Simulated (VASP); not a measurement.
# SnGe15 (F-43m) in VASP: further runs

The runs below take SnGe15 through relaxation of cell and atoms, with PBEsol.

Everything below comes from runs of VASP 6.6.1. Logs are shortened: lines on timing, memory, paths and dates and some standing lists are left out, and cuts for length are marked.

## 1. The cell of the first run

Symmetry: F-43m, No. 216, cubic system. Conventional cell: a = 11.417 Å, b = 11.417 Å, c = 11.417 Å, α = 90.00°, β = 90.00°, γ = 90.00°. Within 3.3 Å of Sn (site symmetry -43m) lie 4 Ge at 2.47 Å. Ge (site symmetry 2mm) has 4 Ge at 2.47 Å within 3.3 Å. Ge (site symmetry -43m) has 4 Ge at 2.47 Å within 3.3 Å. Ge (site symmetry 3m) has 1 Sn at 2.47 Å and 3 Ge at 2.47 Å within 3.3 Å. Ge (site symmetry 3m) has 4 Ge at 2.47 Å within 3.3 Å.

## 2. Relaxation of cell and atoms, PBEsol

INCAR

```
SYSTEM = SnGe15
ALGO = Normal
EDIFF = 1E-6
EDIFFG = -0.01
ENCUT = 600
GGA = PS
IBRION = 2
ISIF = 3
ISMEAR = 0
KPAR = 4
LASPH = .TRUE.
LCHARG = .FALSE.
LREAL = .FALSE.
LWAVE = .FALSE.
NELM = 80
NSW = 90
PREC = Accurate
SIGMA = 0.03
```

KPOINTS

```
k-points
0
G
  6 6 6
  0 0 0
```

POSCAR

```
SnGe15
1.0
    0.0000000000      5.7083741000     -5.7083741000
    5.7083741000      5.7083741000      0.0000000000
    5.7083741000      0.0000000000     -5.7083741000
Sn Ge
1 15
Direct
    0.5000000000      0.0000000000      0.5000000000
    0.5000000000      0.5000000000      0.5000000000
    0.0000000000      0.0000000000      0.5000000000
    0.0000000000      0.5000000000      0.5000000000
    0.5000000000      0.0000000000      0.0000000000
    0.5000000000      0.5000000000      0.0000000000
    0.0000000000      0.0000000000      0.0000000000
    0.0000000000      0.5000000000      0.0000000000
    0.3750000000      0.3750000000      0.3750000000
    0.3750000000      0.8750000000      0.3750000000
    0.8750000000      0.3750000000      0.3750000000
    0.8750000000      0.8750000000      0.3750000000
    0.3750000000      0.3750000000      0.8750000000
    0.3750000000      0.8750000000      0.8750000000
    0.8750000000      0.3750000000      0.8750000000
    0.8750000000      0.8750000000      0.8750000000
```

Potentials or basis: VASP PAW PBE potentials, release 64 (Sn_d, Ge_d).

Command:

```sh
> cat potpaw_PBE.64/Sn_d/POTCAR potpaw_PBE.64/Ge_d/POTCAR > POTCAR
> mpirun -np 4 vasp_std > vasp.out
```

OUTCAR:

```text
SYSTEM = SnGe15
   EDIFF = 1E-6
   EDIFFG = -0.01
   ENCUT = 600
   GGA = PS
   IBRION = 2
   ISIF = 3
   ISMEAR = 0
   LASPH = .TRUE.
   LREAL = .FALSE.
   NELM = 80
   NSW = 90
   PREC = Accurate

 ion  position               nearest neighbor table
   1  0.500  0.000  0.500-   9 2.47  10 2.47  12 2.47  14 2.47
   2  0.500  0.500  0.500-   9 2.47  10 2.47  11 2.47  13 2.47
   3  0.000  0.000  0.500-  10 2.47  11 2.47  12 2.47  16 2.47
   4  0.000  0.500  0.500-   9 2.47  11 2.47  12 2.47  15 2.47
   5  0.500  0.000  0.000-  10 2.47  13 2.47  14 2.47  16 2.47
   6  0.500  0.500  0.000-   9 2.47  13 2.47  14 2.47  15 2.47
[... 8 lines left out ...]
  15  0.875  0.375  0.875-   4 2.47   6 2.47   7 2.47   8 2.47
  16  0.875  0.875  0.875-   3 2.47   5 2.47   7 2.47   8 2.47

  LATTYP: Found a face centered cubic cell.
 ALAT       =    11.4167482000

  Lattice vectors:

 A1 = (   0.0000000000,   5.7083741000,  -5.7083741000)
 A2 = (   5.7083741000,   5.7083741000,   0.0000000000)
 A3 = (   5.7083741000,   0.0000000000,  -5.7083741000)

Analysis of symmetry for initial positions (statically):
=====================================================================
 Subroutine PRICEL returns:
 Original cell was already a primitive cell.

 Routine SETGRP: Setting up the symmetry group for a
 face centered cubic supercell.

 Subroutine GETGRP returns: Found 24 space group operations
 (whereof  4 operations were pure point group operations)
 out of a pool of 48 trial point group operations.

The static configuration has the point symmetry C_2v.
 The point group associated with its full space group is T_d .

Analysis of symmetry for dynamics (positions and initial velocities):
=====================================================================
 Subroutine PRICEL returns:
 Original cell was already a primitive cell.

 Routine SETGRP: Setting up the symmetry group for a
 face centered cubic supercell.

 Subroutine GETGRP returns: Found 24 space group operations
 (whereof  4 operations were pure point group operations)
 out of a pool of 48 trial point group operations.

The dynamic configuration has the point symmetry C_2v.
 The point group associated with its full space group is T_d .

 Subroutine INISYM returns: Found 24 space group operations
 (whereof  4 operations are pure point group operations),
 and found     1 'primitive' translations

----------------------------------------------------------------------------------------

                                     Primitive cell

  volume of cell :     372.0208

  direct lattice vectors                    reciprocal lattice vectors
     0.000000000  5.708374100 -5.708374100    -0.087590615  0.087590615 -0.087590615
     5.708374100  5.708374100  0.000000000     0.087590615  0.087590615  0.087590615
     5.708374100  0.000000000 -5.708374100     0.087590615 -0.087590615 -0.087590615

  length of vectors
     8.072860071  8.072860071  8.072860071     0.151711396  0.151711396  0.151711396

  position of ions in fractional coordinates (direct lattice)
     0.500000000  0.000000000  0.500000000
     0.500000000  0.500000000  0.500000000
     0.000000000  0.000000000  0.500000000
     0.000000000  0.500000000  0.500000000
     0.500000000  0.000000000  0.000000000
     0.500000000  0.500000000  0.000000000
[... 8 lines left out ...]
     0.875000000  0.375000000  0.875000000
     0.875000000  0.875000000  0.875000000

  ion indices of the primitive-cell ions
   primitive index   ion index
                 1           1
                 2           2
                 3           3
                 4           4
                 5           5
                 6           6
[... 8 lines left out ...]
                15          15
                16          16

[... 57 lines left out ...]
   LNONCOLLINEAR =      F non collinear calculations
   LSORBIT =      F    spin-orbit coupling
   LASPH  =      T    aspherical Exc in radial PAW
   ENCUT  =  600.0 eV  44.10 Ry    6.64 a.u.  16.12 16.12 16.12*2*pi/ulx,y,z
   NELM   =     80;   NELMIN=  2; NELMDL= -5     # of ELM steps
   EDIFF  = 0.1E-05   stopping-criterion for ELM
   LREAL  =      F    real-space projection
   EDIFFG = -.1E-01   stopping-criterion for IOM
   NSW    =     90    number of steps for IOM
   IBRION =      2    ionic relax: 0-MD 1-quasi-New 2-CG
   NFREE  =      1    steps in history (QN), initial steepest desc. (CG)
   ISIF   =      3    stress and relaxation
   ISYM   =      2    0-nonsym 1-usesym 2-fastsym
   POTIM  = 0.5000    time-step for ionic-motion
   TEBEG  =    0.0;   TEEND  =   0.0 temperature during run
   PSTRESS=    0.0 pullay stress
   NELECT =     224.0000    total number of electrons
   NUPDOWN=      -1.0000    fix difference up-down
   EMIN   =  10.00;   EMAX   =-10.00  energy-range for DOS
   EFERMI =   0.00;   METHOD = LEGACY
   ISMEAR =     0;   SIGMA  =   0.03  broadening in eV -4-tet -1-fermi 0-gaus
   EFERMI_NEDOS =   21; number of points for ismear=-14 and -15
   IALGO  =     38    algorithm
   IMIX   =      4    mixing-type and parameters
     AMIX     =   0.40;   BMIX     =  1.00
     AMIX_MAG =   1.60;   BMIX_MAG =  1.00
  volume/ion in A,a.u.               =      23.25       156.91
  Fermi-wavevector in a.u.,A,eV,Ry     =   1.382404  2.612365 26.001300  1.911042
  Thomas-Fermi vector in A             =   2.507099
   LORBIT       =      0    0 simple, 1 ext, 2 COOP (PROOUT), +10 PAW based schemes
   GGA     = PS    functional components
   LHFCALC =     F    Hartree Fock is set to
   AEXX    =    0.0000 exact exchange contribution
   IVDW    =     0    specifies the selected vdW correction
   LEPSILON=     F    determine dielectric tensor
   LRPA    =     F    only Hartree local field effects (RPA)
 conjugate gradient relaxation of ions
 non-spin polarized calculation
 Gauss-broadening in eV      SIGMA  =   0.03
  energy-cutoff  :      600.00
  volume of cell :      372.02
 maximum number of plane-waves:     12446
   NGX = 33   NGY = 33   NGZ = 33

--------------------------------------- Ionic step        1  -------------------------------------------

 number of electron     224.0000211 magnetization

 Free energy of the ion-electron system (eV)
  ---------------------------------------------------
  ext. energy  EPLUGINS =         0.00000000
  ---------------------------------------------------
  free energy    TOTEN  =       -77.71423958 eV

  energy without entropy =      -77.71401268  energy(sigma->0) =      -77.71412613

------------------------ aborting loop because EDIFF is reached ----------------------------------------

  FORCE on cell =-STRESS in cart. coord.  units (eV):
  Direction    XX          YY          ZZ          XY          YZ          ZX
  --------------------------------------------------------------------------------------
  -------------------------------------------------------------------------------------
  Total        2.5710762      2.5710762      2.5710762      0.0000000     -0.0000000     -0.0000000
  in kB       11.0728203     11.0728203     11.0728203      0.0000000     -0.0000000     -0.0000000
  external PRESSURE =      11.0728203 kB  Pullay stress =       0.0000000 kB
[... 131 lines left out ...]
  FREE ENERGIE OF THE ION-ELECTRON SYSTEM (eV)
  ---------------------------------------------------
  free  energy   TOTEN  =       -77.9638120532 eV

  energy  without entropy=      -77.9635343043  energy(sigma->0) =      -77.96367318

[... ionic steps 4 to 11 ...]

--------------------------------------- Ionic step       12  -------------------------------------------

 number of electron     224.0000131 magnetization

------------------------ aborting loop because EDIFF is reached ----------------------------------------
[... 45 lines left out ...]
--------------------------------------- Ionic step       13  -------------------------------------------

 number of electron     224.0000131 magnetization

 E-fermi :   4.7826     XC(G=0):  -9.9976

 val. band max:        4.7732555875   @ k =   0.0000   0.0000   0.0000
 cond. band min:       4.8763162670   @ k =   0.0000   0.0000   0.0000
 fundamental gap:      0.1030606795
 Fermi energy:         4.7825628412

 k-point     1 :       0.0000    0.0000    0.0000
  band No.  band energies     occupation
      1     -19.9964      2.00000
      2     -19.9964      2.00000
      3     -19.9964      2.00000
      4     -19.9883      2.00000
      5     -19.9883      2.00000
      6     -19.9883      2.00000
[... 2021 lines left out ...]
    123       8.0434      0.00000
    124       8.0489      0.00000
 [bands above 124 left out]

------------------------ aborting loop because EDIFF is reached ----------------------------------------

  FORCE on cell =-STRESS in cart. coord.  units (eV):
  Direction    XX          YY          ZZ          XY          YZ          ZX
  --------------------------------------------------------------------------------------
  -------------------------------------------------------------------------------------
  Total       -0.1423111     -0.1423111     -0.1423111      0.0000000     -0.0000000      0.0000000
  in kB       -0.6046441     -0.6046441     -0.6046441      0.0000000     -0.0000000      0.0000000
  external PRESSURE =      -0.6046441 kB  Pullay stress =       0.0000000 kB
[... 37 lines left out ...]
--------------------------------------- Ionic step       14  -------------------------------------------

 number of electron     224.0000134 magnetization

 Free energy of the ion-electron system (eV)
  ---------------------------------------------------
  ext. energy  EPLUGINS =         0.00000000
  ---------------------------------------------------
  free energy    TOTEN  =       -77.97862185 eV

  energy without entropy =      -77.97840417  energy(sigma->0) =      -77.97851301

 E-fermi :   4.8006     XC(G=0): -10.0046

 val. band max:        4.7913261643   @ k =   0.0000   0.0000   0.0000
 cond. band min:       4.8917588895   @ k =   0.0000   0.0000   0.0000
 fundamental gap:      0.1004327252
 Fermi energy:         4.8005621262

 k-point     1 :       0.0000    0.0000    0.0000
  band No.  band energies     occupation
      1     -19.9860      2.00000
      2     -19.9860      2.00000
      3     -19.9860      2.00000
      4     -19.9769      2.00000
      5     -19.9769      2.00000
      6     -19.9769      2.00000
[... 2021 lines left out ...]
    123       8.0616      0.00000
    124       8.0679      0.00000
 [bands above 124 left out]

------------------------ aborting loop because EDIFF is reached ----------------------------------------

  FORCE on cell =-STRESS in cart. coord.  units (eV):
  Direction    XX          YY          ZZ          XY          YZ          ZX
  --------------------------------------------------------------------------------------
  -------------------------------------------------------------------------------------
  Total        0.0320442      0.0320442      0.0320442     -0.0000000     -0.0000000     -0.0000000
  in kB        0.1363506      0.1363506      0.1363506     -0.0000000     -0.0000000     -0.0000000
  external PRESSURE =       0.1363506 kB  Pullay stress =       0.0000000 kB
[... 31 lines left out ...]
  FREE ENERGIE OF THE ION-ELECTRON SYSTEM (eV)
  ---------------------------------------------------
  free  energy   TOTEN  =       -77.9786218542 eV

  energy  without entropy=      -77.9784041672  energy(sigma->0) =      -77.97851301

 reached required accuracy - stopping structural energy minimisation
```

Run time: 81 min. Hardware: 4 MPI ranks of AMD EPYC 7R13 (Zen 3), shared host; peak memory 1.1 GiB.

What came out:

```
Free energy                           : -77.9786 eV
Relaxed volume                        : 23.53 Å³/atom
Relaxed cell                          : a = 8.105 Å, b = 8.105 Å, c = 8.105 Å, α = 60.00°, β = 60.00°, γ = 60.00°
Space group after relaxing (to 0.1 Å) : F-43m (No. 216)
Energy gained by relaxing             : 16.5 meV/atom
Ionic steps                           : 14
Pressure after relaxing               : 0.0 GPa
Band gap on the k mesh                : zero (filled and empty bands touch)
```

Step by step:
```tsv
step	energy change (eV)	largest force (eV/Å)	pressure (GPa)	volume (Å³)
1	0.0000	1.4567	1.11	372.02
2	-0.2479	0.2469	-0.64	380.74
3	-0.2496	0.1566	-0.65	381.48
4	-0.2495	0.1327	-0.71	381.69
5	-0.2641	0.0255	0.06	376.35
6	-0.2642	0.0247	0.06	376.74
7	-0.2642	0.0236	0.03	377.03
8	-0.2642	0.0232	-0.03	377.16
9	-0.2644	0.0103	-0.02	377.12
10	-0.2644	0.0112	0.01	377.11
11	-0.2644	0.0132	-0.01	377.09
12	-0.2644	0.0119	-0.04	377.10
13	-0.2644	0.0125	-0.06	377.09
14	-0.2644	0.0067	0.01	376.53
```

Final structure:
```yaml
crystal:
  lattice:
    - [0.00000, 5.73136, -5.73136]
    - [5.73136, 5.73136, 0.00000]
    - [5.73136, 0.00000, -5.73136]
  atoms:
    - { symbol: Sn, position: [0.50000, 0.00000, 0.50000] }
    - { symbol: Ge, position: [0.49978, 0.50022, 0.49978] }
    - { symbol: Ge, position: [0.00022, 0.99978, 0.49978] }
    - { symbol: Ge, position: [0.00022, 0.50022, 0.49978] }
    - { symbol: Ge, position: [0.49978, 0.99978, 0.00022] }
    - { symbol: Ge, position: [0.49978, 0.50022, 0.00022] }
    - { symbol: Ge, position: [0.00022, 0.99978, 0.00022] }
    - { symbol: Ge, position: [0.00000, 0.50000, 0.00000] }
    - { symbol: Ge, position: [0.37055, 0.38834, 0.37055] }
    - { symbol: Ge, position: [0.37055, 0.87055, 0.37055] }
    - { symbol: Ge, position: [0.87518, 0.37518, 0.37445] }
    - { symbol: Ge, position: [0.88834, 0.87055, 0.37055] }
    - { symbol: Ge, position: [0.37445, 0.37518, 0.87518] }
    - { symbol: Ge, position: [0.37055, 0.87055, 0.88834] }
    - { symbol: Ge, position: [0.87518, 0.37518, 0.87518] }
    - { symbol: Ge, position: [0.87518, 0.87445, 0.87518] }
```

Caveat: semilocal functionals underestimate gaps, so a narrow gap can read as zero; the PAW data sets were made with another functional, which shifts forces and pressure a little; spin-orbit coupling is left out, which moves the levels of the heavy elements.

## 3. Relaxation of cell and atoms, PBEsol

This run uses another cell than the first one, of 23.53 Å³/atom.

Edit INCAR of step 2 so:

```diff
@@ -2,4 +2,4 @@
 ALGO = Normal
-EDIFF = 1E-6
-EDIFFG = -0.01
+EDIFF = 1E-7
+EDIFFG = -0.005
 ENCUT = 600
```

KPOINTS is that of step 2.

POSCAR

```
SnGe15                                  
1.0
    0.0000000000      5.7313604392     -5.7313604392
    5.7313604392      5.7313604392     -0.0000000000
    5.7313604392      0.0000000000     -5.7313604392
  Sn              Ge            
     1    15
Direct
     0.5000000000000000    0.0000000000000000    0.5000000000000000
     0.4997845505716578    0.5002154494283422    0.4997845505716578
     0.0002154494283422    0.9997845505716578    0.4997845505716578
     0.0002154494283422    0.5002154494283422    0.4997845505716578
     0.4997845505716578    0.9997845505716578    0.0002154494283422
     0.4997845505716578    0.5002154494283422    0.0002154494283422
     0.0002154494283422    0.9997845505716578    0.0002154494283422
     0.0000000000000000    0.5000000000000000    0.0000000000000000
     0.3705536860529369    0.3883389418411894    0.3705536860529369
     0.3705536860529369    0.8705536860529368    0.3705536860529369
     0.8751832405668675    0.3751832405668674    0.3744502782993980
     0.8883389418411896    0.8705536860529368    0.3705536860529369
     0.3744502782993980    0.3751832405668674    0.8751832405668675
     0.3705536860529369    0.8705536860529368    0.8883389418411896
     0.8751832405668675    0.3751832405668674    0.8751832405668675
     0.8751832405668675    0.8744502782993979    0.8751832405668675
```

Potentials or basis: VASP PAW PBE potentials, release 64 (Sn_d, Ge_d).

Command:

```sh
> cat potpaw_PBE.64/Sn_d/POTCAR potpaw_PBE.64/Ge_d/POTCAR > POTCAR
> mpirun -np 4 vasp_std > vasp.out
```

Run time: 20 min. Hardware: 4 MPI ranks of AMD EPYC 7R13 (Zen 3), shared host; peak memory 1.2 GiB.

Results (log left out):

```yaml
Free_energy: -77.9790 eV
Relaxed_volume: 23.56 Å³/atom
Relaxed_cell: a = 8.108 Å, b = 8.108 Å, c = 8.108 Å, α = 60.00°, β = 60.00°, γ = 60.00°
Space_group_after_relaxing_to_0.1_Å: F-43m (No. 216)
Energy_gained_by_relaxing: 0.0 meV/atom
Ionic_steps: 2
Pressure_after_relaxing: 0.0 GPa
Band_gap_on_the_k_mesh: zero (filled and empty bands touch)
```

Forces in eV/Å, atoms in the order of the input:
```
Sn   0.000  0.000  0.000
Ge   0.000  0.000  0.002
Ge  -0.002  0.000  0.000
Ge   0.000  0.002  0.000
Ge   0.000 -0.002  0.000
Ge   0.002  0.000  0.000
Ge   0.000  0.000 -0.002
Ge   0.000  0.000  0.000
Ge   0.000  0.000  0.000
Ge   0.000  0.000  0.000
Ge   0.001 -0.001 -0.001
Ge   0.000  0.000  0.000
Ge  -0.001  0.001 -0.001
Ge   0.000  0.000  0.000
Ge  -0.001 -0.001  0.001
Ge   0.001  0.001  0.001
```

Final structure:
```cif
data_structure
_symmetry_space_group_name_H-M 'P 1'
_symmetry_Int_Tables_number 1
_cell_length_a 8.1083
_cell_length_b 8.1083
_cell_length_c 8.1083
_cell_angle_alpha 60.000
_cell_angle_beta 60.000
_cell_angle_gamma 60.000
_cell_volume 376.95
loop_
_atom_site_label
_atom_site_type_symbol
_atom_site_fract_x
_atom_site_fract_y
_atom_site_fract_z
_atom_site_occupancy
Sn1 Sn 0.50000 0.00000 0.50000 1
Ge1 Ge 0.49976 0.50024 0.49976 1
Ge2 Ge 0.00024 0.99976 0.49976 1
Ge3 Ge 0.00024 0.50024 0.49976 1
Ge4 Ge 0.49976 0.99976 0.00024 1
Ge5 Ge 0.49976 0.50024 0.00024 1
Ge6 Ge 0.00024 0.99976 0.00024 1
Ge7 Ge 0.00000 0.50000 0.00000 1
Ge8 Ge 0.37054 0.38838 0.37054 1
Ge9 Ge 0.37054 0.87054 0.37054 1
Ge10 Ge 0.87517 0.37517 0.37448 1
Ge11 Ge 0.88838 0.87054 0.37054 1
Ge12 Ge 0.37448 0.37517 0.87517 1
Ge13 Ge 0.37054 0.87054 0.88838 1
Ge14 Ge 0.87517 0.37517 0.87517 1
Ge15 Ge 0.87517 0.87448 0.87517 1
```

Levels at points of the mesh, in eV from the Fermi level:
```csv
k point,band 109,band 110,band 111,band 112,band 113,band 114,band 115,band 116
"(0.00, 0.00, 0.00)",-1.16,-0.37,-0.01,-0.01,-0.01,0.09,0.09,0.09
"(0.50, 0.00, 0.00)",-0.91,-0.91,-0.67,-0.67,0.40,0.65,1.25,1.28
"(0.50, 0.50, 0.00)",-1.59,-1.45,-1.25,-1.25,0.96,0.99,1.76,1.76
```

Caveat: semilocal functionals underestimate gaps, so a narrow gap can read as zero; the PAW data sets were made with another functional, which shifts forces and pressure a little; spin-orbit coupling is left out, which moves the levels of the heavy elements.
